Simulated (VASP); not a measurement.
**Zr2N: single point with PBEsol**

Zr2N:

```
CELL_PARAMETERS angstrom
5.36866 0.00000 0.00000
0.00000 5.36866 0.00000
0.00000 0.00000 3.27327
ATOMIC_POSITIONS crystal
Zr 0.29648 0.29648 0.00000
Zr 0.70352 0.70352 0.00000
Zr 0.79648 0.20352 0.50000
Zr 0.20352 0.79648 0.50000
N 0.00000 0.00000 0.00000
N 0.50000 0.50000 0.50000
```

```yaml
Program: VASP 6.6.1
Task: single point
Functional: PBEsol
Potentials_or_basis: VASP PAW PBE potentials, release 64 (Zr_sv, N)
Cutoff: 520 eV
k_mesh: 4 × 4 × 8
Occupations: gaussian, width 0.1 eV
Spin: no spin polarisation
Dipole_correction: no
Further_INCAR_settings: ALGO = Normal; EDIFF = 1e-07; NBANDS = 38
```

- Pressure: 0.3 GPa
- Largest force: 0.006 eV/Å
- Band gap on the k mesh: zero (bands 29 and 30 overlap by 2.60 eV)

Forces in eV/Å, atoms in the order of the input:
```
Zr  -0.004 -0.004  0.000
Zr   0.004  0.004  0.000
Zr  -0.004  0.004  0.000
Zr   0.004 -0.004  0.000
N    0.000  0.000  0.000
N    0.000  0.000  0.000
```

Levels at points of the mesh, in eV from the Fermi level:
```csv
k point,band 27,band 28,band 29,band 30,band 31,band 32,band 33,band 34
"(0.00, 0.00, 0.00)",0.38,0.59,0.79,1.07,1.07,1.31,1.43,1.43
"(0.50, 0.00, 0.00)",-0.96,-0.96,1.49,1.49,1.55,1.55,1.79,1.79
"(0.50, 0.50, 0.00)",-1.08,-1.08,0.98,0.98,1.38,1.38,1.66,1.66
"(0.00, 0.00, 0.50)",-1.12,-1.12,-1.11,-1.11,1.99,1.99,3.17,3.17
"(0.50, 0.00, 0.50)",-0.85,-0.85,-0.74,-0.74,1.57,1.57,3.44,3.44
"(0.50, 0.50, 0.50)",-0.91,-0.91,-0.21,-0.21,1.20,1.20,2.70,2.70
```

Wall time 46 s on 1 thread of AMD EPYC 9R45 96-Core Processor (Zen 5) (shared host), peak memory 0.2 GiB.

Caveat: the PAW data sets were made with another functional, which shifts forces and pressure a little.
